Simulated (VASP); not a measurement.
# Mg7Te (P4/mmm) in VASP: a series of runs

Runs on Mg7Te. Level: PBE. Tasks: single point.

All numbers are computed with VASP 6.6.1; they aren't measurements. Logs are shortened: lines on timing, memory, paths and dates and some standing lists are left out, and cuts for length are marked.

### 1 The cell of the first run

The structure is tetragonal, space group P4/mmm (No. 123). Conventional cell: a = 4.372 Å, b = 4.372 Å, c = 12.394 Å, α = 90.00°, β = 90.00°, γ = 90.00°. Within 4.1 Å of Mg (site symmetry 2mm) lie 8 Mg at 3.09 to 3.30 Å and 2 Te at 3.30 Å. Within 3.8 Å of Mg (site symmetry 4mm) lie 5 Mg at 2.89 to 3.16 Å. Mg (site symmetry 4/mmm) has 4 Te at 3.09 Å and 8 Mg at 3.30 Å within 4.1 Å. Within 4.1 Å of Te (site symmetry 4/mmm) lie 12 Mg at 3.09 to 3.30 Å.

The cell was generated, and may not be a known phase.

### 2 Single point, PBE

Input file INCAR:

```
SYSTEM = Mg7Te
  PREC = Accurate
  ENCUT = 600
  EDIFF = 1E-6
  ISMEAR = 0
  SIGMA = 0.2
  LREAL = .False.
  LASPH = .True.
  NELM = 120
  ALGO = Normal
  ISIF = 2
  LWAVE = .False.
  LCHARG = .False.
  GGA = PE
  NBANDS = 20
  GGA_COMPAT = .False.
```

Input file KPOINTS:

```
regular mesh
0
Gamma
  4 4 2
  0 0 0
```

Input file POSCAR:

```
Mg7Te
1.0
    4.3722090288      0.0000000000      0.0000000000
    0.0000000000      4.3722090288      0.0000000000
    0.0000000000      0.0000000000     12.3942123738
Mg Te
7 1
Direct
    0.0000000000      0.5000000000      0.8008370575
    0.5000000000      0.0000000000      0.8008370575
    0.0000000000      0.5000000000      0.1991629425
    0.5000000000      0.0000000000      0.1991629425
    0.5000000000      0.5000000000      0.6164947915
    0.5000000000      0.5000000000      0.3835052085
    0.0000000000      0.0000000000      0.0000000000
    0.5000000000      0.5000000000      0.0000000000
```

Potentials or basis: VASP PAW PBE potentials, release 64 (Mg, Te).

Started as:

```bash
$ cat potpaw_PBE.64/Mg/POTCAR potpaw_PBE.64/Te/POTCAR > POTCAR
$ mpirun -np 1 vasp_std > vasp.out
```

OUTCAR:

```text
SYSTEM = Mg7Te
   PREC = Accurate
   ENCUT = 600
   EDIFF = 1E-6
   ISMEAR = 0
   LREAL = .False.
   LASPH = .True.
   NELM = 120
   ISIF = 2
   GGA = PE

 ion  position               nearest neighbor table
   1  0.000  0.500  0.801-   2 3.09   2 3.09   2 3.09   2 3.09   5 3.16   5 3.16   8 3.30   7 3.30
                             8 3.30   7 3.30
   2  0.500  0.000  0.801-   1 3.09   1 3.09   1 3.09   1 3.09   5 3.16   5 3.16   8 3.30   7 3.30
                             7 3.30   8 3.30
   3  0.000  0.500  0.199-   4 3.09   4 3.09   4 3.09   4 3.09   6 3.16   6 3.16   8 3.30   7 3.30
                             8 3.30   7 3.30
   4  0.500  0.000  0.199-   3 3.09   3 3.09   3 3.09   3 3.09   6 3.16   6 3.16   8 3.30   7 3.30
                             7 3.30   8 3.30
   5  0.500  0.500  0.616-   6 2.89   2 3.16   1 3.16   2 3.16   1 3.16
   6  0.500  0.500  0.384-   5 2.89   4 3.16   3 3.16   4 3.16   3 3.16
   7  0.000  0.000  0.000-   8 3.09   8 3.09   8 3.09   8 3.09   1 3.30   1 3.30   3 3.30   2 3.30
                             2 3.30   4 3.30   3 3.30   4 3.30
   8  0.500  0.500  0.000-   7 3.09   7 3.09   7 3.09   7 3.09   1 3.30   2 3.30   4 3.30   2 3.30
                             1 3.30   3 3.30   3 3.30   4 3.30

  LATTYP: Found a simple tetragonal cell.
 ALAT       =     4.3722090288
 C/A-ratio  =     2.8347712317

  Lattice vectors:

 A1 = (   4.3722090288,   0.0000000000,   0.0000000000)
 A2 = (   0.0000000000,   4.3722090288,   0.0000000000)
 A3 = (   0.0000000000,   0.0000000000,  12.3942123738)

Analysis of symmetry for initial positions (statically):
=====================================================================
 Subroutine PRICEL returns:
 Original cell was already a primitive cell.

 Routine SETGRP: Setting up the symmetry group for a
 simple tetragonal supercell.

 Subroutine GETGRP returns: Found 16 space group operations
 (whereof 16 operations were pure point group operations)
 out of a pool of 16 trial point group operations.

The static configuration has the point symmetry D_4h.

Analysis of symmetry for dynamics (positions and initial velocities):
=====================================================================
 Subroutine PRICEL returns:
 Original cell was already a primitive cell.

 Routine SETGRP: Setting up the symmetry group for a
 simple tetragonal supercell.

 Subroutine GETGRP returns: Found 16 space group operations
 (whereof 16 operations were pure point group operations)
 out of a pool of 16 trial point group operations.

The dynamic configuration has the point symmetry D_4h.

 Subroutine INISYM returns: Found 16 space group operations
 (whereof 16 operations are pure point group operations),
 and found     1 'primitive' translations

----------------------------------------------------------------------------------------

                                     Primitive cell

  volume of cell :     236.9304

  direct lattice vectors                    reciprocal lattice vectors
     4.372209029  0.000000000  0.000000000     0.228717336  0.000000000  0.000000000
     0.000000000  4.372209029  0.000000000     0.000000000  0.228717336  0.000000000
     0.000000000  0.000000000 12.394212374     0.000000000  0.000000000  0.080682820

  length of vectors
     4.372209029  4.372209029 12.394212374     0.228717336  0.228717336  0.080682820

  position of ions in fractional coordinates (direct lattice)
     0.000000000  0.500000000  0.800837057
     0.500000000  0.000000000  0.800837057
     0.000000000  0.500000000  0.199162943
     0.500000000  0.000000000  0.199162943
     0.500000000  0.500000000  0.616494792
     0.500000000  0.500000000  0.383505208
     0.000000000  0.000000000  0.000000000
     0.500000000  0.500000000  0.000000000

  ion indices of the primitive-cell ions
   primitive index   ion index
                 1           1
                 2           2
                 3           3
                 4           4
                 5           5
                 6           6
                 7           7
                 8           8

----------------------------------------------------------------------------------------

 KPOINTS: regular mesh

Automatic generation of k-mesh.
 Grid dimensions read from file:
 generate k-points for:    4    4    2

 Generating k-lattice:

  Cartesian coordinates                     Fractional coordinates (reciprocal lattice)
     0.057179334  0.000000000  0.000000000     0.250000000  0.000000000  0.000000000
     0.000000000  0.057179334  0.000000000     0.000000000  0.250000000  0.000000000
     0.000000000  0.000000000  0.040341410     0.000000000  0.000000000  0.500000000

  Length of vectors
     0.057179334  0.057179334  0.040341410

  Shift w.r.t. Gamma in fractional coordinates (k-lattice)
     0.000000000  0.000000000  0.000000000

 Subroutine IBZKPT returns following result:
 ===========================================

 Found     12 irreducible k-points:

 Following reciprocal coordinates:
            Coordinates               Weight
  0.000000  0.000000  0.000000      1.000000
  0.250000  0.000000  0.000000      4.000000
  0.500000  0.000000  0.000000      2.000000
  0.250000  0.250000  0.000000      4.000000
  0.500000  0.250000  0.000000      4.000000
  0.500000  0.500000  0.000000      1.000000
  0.000000  0.000000  0.500000      1.000000
  0.250000  0.000000  0.500000      4.000000
  0.500000  0.000000  0.500000      2.000000
  0.250000  0.250000  0.500000      4.000000
  0.500000  0.250000  0.500000      4.000000
  0.500000  0.500000  0.500000      1.000000
   k-points           NKPTS =     12   k-points in BZ     NKDIM =     12   number of bands    NBANDS=     20
   number of dos      NEDOS =    301   number of ions     NIONS =      8
   total plane-waves  NPLWV = 129600
   dimension x,y,z NGX =    36 NGY =   36 NGZ =  100
   dimension x,y,z NGXF=    72 NGYF=   72 NGZF=  200
   ions per type =               7   1
   NGX,Y,Z   is equivalent  to a cutoff of  13.69, 13.69, 13.41 a.u.
   NGXF,Y,Z  is equivalent  to a cutoff of  27.38, 27.38, 26.83 a.u.
 SYSTEM =  Mg7Te
   PREC   = accura    normal or accurate (medium, high low for compatibility)
   ISTART =      0    job   : 0-new  1-cont  2-samecut
   ICHARG =      2    charge: 1-file 2-atom 10-const
   ISPIN  =      1    spin polarized calculation?
   LNONCOLLINEAR =      F non collinear calculations
   LSORBIT =      F    spin-orbit coupling
   LASPH  =      T    aspherical Exc in radial PAW
   ENCUT  =  600.0 eV  44.10 Ry    6.64 a.u.   8.73  8.73 24.75*2*pi/ulx,y,z
   NELM   =    120;   NELMIN=  2; NELMDL= -5     # of ELM steps
   EDIFF  = 0.1E-05   stopping-criterion for ELM
   LREAL  =      F    real-space projection
[... 7 lines left out ...]
   TEBEG  =    0.0;   TEEND  =   0.0 temperature during run
   PSTRESS=    0.0 pullay stress
   NELECT =      20.0000    total number of electrons
   NUPDOWN=      -1.0000    fix difference up-down
   EMIN   =  10.00;   EMAX   =-10.00  energy-range for DOS
   EFERMI =   0.00;   METHOD = LEGACY
   ISMEAR =     0;   SIGMA  =   0.20  broadening in eV -4-tet -1-fermi 0-gaus
   EFERMI_NEDOS =   21; number of points for ismear=-14 and -15
   IALGO  =     38    algorithm
   IMIX   =      4    mixing-type and parameters
     AMIX     =   0.40;   BMIX     =  1.00
     AMIX_MAG =   1.60;   BMIX_MAG =  1.00
  volume/ion in A,a.u.               =      29.62       199.86
  Fermi-wavevector in a.u.,A,eV,Ry     =   0.718144  1.357094  7.016934  0.515730
  Thomas-Fermi vector in A             =   1.807006
   LORBIT       =      0    0 simple, 1 ext, 2 COOP (PROOUT), +10 PAW based schemes
   GGA     = PE    functional components
   LHFCALC =     F    Hartree Fock is set to
   AEXX    =    0.0000 exact exchange contribution
   IVDW    =     0    specifies the selected vdW correction
   LEPSILON=     F    determine dielectric tensor
   LRPA    =     F    only Hartree local field effects (RPA)
 non-spin polarized calculation
 Gauss-broadening in eV      SIGMA  =   0.20
  energy-cutoff  :      600.00
  volume of cell :      236.93
 maximum number of plane-waves:      7954
 NGX is ok and might be reduce to    36

 number of electron      20.0000000 magnetization

 Free energy of the ion-electron system (eV)
  ---------------------------------------------------
  ext. energy  EPLUGINS =         0.00000000
  ---------------------------------------------------
  free energy    TOTEN  =       -12.72123628 eV

  energy without entropy =      -12.64770724  energy(sigma->0) =      -12.68447176

 E-fermi :   2.1404     XC(G=0):  -7.7764

 val. band max:        2.1140615613   @ k =   0.2500   0.0000   0.0000
 cond. band min:       2.1848312699   @ k =   0.2500   0.2500   0.0000
 fundamental gap:      0.0707697087
 Fermi energy:         2.1403925373

 k-point     1 :       0.0000    0.0000    0.0000
  band No.  band energies     occupation
      1     -10.0792      2.00000
      2      -3.9531      2.00000
      3      -2.9096      2.00000
      4      -0.9541      2.00000
      5      -0.7991      2.00000
      6      -0.7991      2.00000
[... 12 lines left out ...]
     19       5.8175      0.00000
     20       6.8217      0.00000

 k-point     2 :       0.2500    0.0000    0.0000
  band No.  band energies     occupation
      1      -9.8931      2.00000
      2      -3.5198      2.00000
      3      -3.0838      2.00000
      4      -2.1179      2.00000
      5      -0.6338      2.00000
      6      -0.5656      2.00000
[... 12 lines left out ...]
     19       5.6079      0.00000
     20       6.3196      0.00000

 k-point     3 :       0.5000    0.0000    0.0000
  band No.  band energies     occupation
      1      -9.6776      2.00000
      2      -3.9639      2.00000
      3      -2.7142      2.00000
      4      -1.3939      2.00000
      5      -1.1690      2.00000
      6      -0.2775      2.00000
[... 12 lines left out ...]
     19       5.6817      0.00000
     20       6.2190      0.00000

 k-point     4 :       0.2500    0.2500    0.0000
  band No.  band energies     occupation
      1      -9.7201      2.00000
      2      -3.0971      2.00000
      3      -2.9627      2.00000
      4      -2.1542      2.00000
      5      -1.6371      2.00000
      6      -0.3374      2.00000
[... 12 lines left out ...]
     19       5.3643      0.00000
     20       5.7870      0.00000

 k-point     5 :       0.5000    0.2500    0.0000
  band No.  band energies     occupation
      1      -9.5223      2.00000
      2      -3.5753      2.00000
      3      -2.3384      2.00000
      4      -2.0069      2.00000
      5      -0.8332      2.00000
      6      -0.6986      2.00000
[... 12 lines left out ...]
     19       6.0609      0.00000
     20       6.2460      0.00000
[... 77 lines left out ...]
      6      -0.5716      2.00000
[... 12 lines left out ...]
     19       5.7454      0.00000
     20       5.7640      0.00000

 k-point    10 :       0.2500    0.2500    0.5000
  band No.  band energies     occupation
      1      -9.7201      2.00000
      2      -3.1274      2.00000
      3      -2.9502      2.00000
      4      -2.1541      2.00000
      5      -1.3485      2.00000
      6      -0.8932      2.00000
[... 12 lines left out ...]
     19       6.2221      0.00000
     20       6.4986      0.00000

 k-point    11 :       0.5000    0.2500    0.5000
  band No.  band energies     occupation
      1      -9.5223      2.00000
      2      -3.5750      2.00000
      3      -2.3613      2.00000
      4      -2.0010      2.00000
      5      -0.7344      2.00000
      6      -0.4804      2.00000
[... 12 lines left out ...]
     19       5.0537      0.00000
     20       6.0488      0.00000

 k-point    12 :       0.5000    0.5000    0.5000
  band No.  band energies     occupation
      1      -9.3477      2.00000
      2      -2.9570      2.00000
      3      -2.9570      2.00000
      4      -1.7675      2.00000
      5      -0.6183      2.00000
      6       0.4584      2.00000
[... 12 lines left out ...]
     19       5.6867      0.00000
     20       5.6867      0.00000

------------------------ aborting loop because EDIFF is reached ----------------------------------------

  FORCE on cell =-STRESS in cart. coord.  units (eV):
  Direction    XX          YY          ZZ          XY          YZ          ZX
  --------------------------------------------------------------------------------------
  -------------------------------------------------------------------------------------
  Total       -0.2047970     -0.2047970      0.3303845      0.0000000      0.0000000      0.0000000
  in kB       -1.3848842     -1.3848842      2.2341352      0.0000000      0.0000000      0.0000000
  external PRESSURE =      -0.1785444 kB  Pullay stress =       0.0000000 kB

 VOLUME and BASIS-vectors are now :
 -----------------------------------------------------------------------------
  energy-cutoff  :      600.00
  volume of cell :      236.93
      direct lattice vectors                 reciprocal lattice vectors
     4.372209029  0.000000000  0.000000000     0.228717336  0.000000000  0.000000000
     0.000000000  4.372209029  0.000000000     0.000000000  0.228717336  0.000000000
     0.000000000  0.000000000 12.394212374     0.000000000  0.000000000  0.080682820

 POSITION                                       TOTAL-FORCE (eV/Angst)
 -----------------------------------------------------------------------------------
      0.00000      2.18610      9.92574        -0.000000      0.000000     -0.036011
      2.18610      0.00000      9.92574        -0.000000      0.000000     -0.036011
      0.00000      2.18610      2.46847         0.000000      0.000000      0.036011
      2.18610      0.00000      2.46847         0.000000      0.000000      0.036011
      2.18610      2.18610      7.64097        -0.000000     -0.000000      0.032501
      2.18610      2.18610      4.75325         0.000000     -0.000000     -0.032501
      0.00000      0.00000      0.00000        -0.000000     -0.000000      0.000000
      2.18610      2.18610      0.00000        -0.000000     -0.000000      0.000000
 -----------------------------------------------------------------------------------
    total drift:                               -0.000000      0.000000     -0.000000

  FREE ENERGIE OF THE ION-ELECTRON SYSTEM (eV)
  ---------------------------------------------------
  free  energy   TOTEN  =       -12.7212362835 eV

  energy  without entropy=      -12.6477072426  energy(sigma->0) =      -12.68447176
```

Run time: 74 s. Hardware: 1 thread of Intel Xeon 8481C, shared host; peak memory 0.38 GiB.

Results:

* Free energy: -12.7212 eV
* Pressure: 0.0 GPa
* Largest force: 0.036 eV/Å
* Band gap on the k mesh: zero (bands 10 and 11 overlap by 1.88 eV)

Forces on the atoms (eV/Å):
```
Mg   0.000  0.000 -0.036
Mg   0.000  0.000 -0.036
Mg   0.000  0.000  0.036
Mg   0.000  0.000  0.036
Mg   0.000  0.000  0.033
Mg   0.000  0.000 -0.033
Mg   0.000  0.000  0.000
Te   0.000  0.000  0.000
```

Stress tensor (GPa, compression positive):
```
-0.14  0.00  0.00
 0.00 -0.14  0.00
 0.00  0.00  0.22
```

Caveat: spin-orbit coupling is left out, which moves the levels of the heavy elements.

[end of part 1 of 2]

The gap in the log of VASP goes by the Fermi energy; the results here count the filled bands.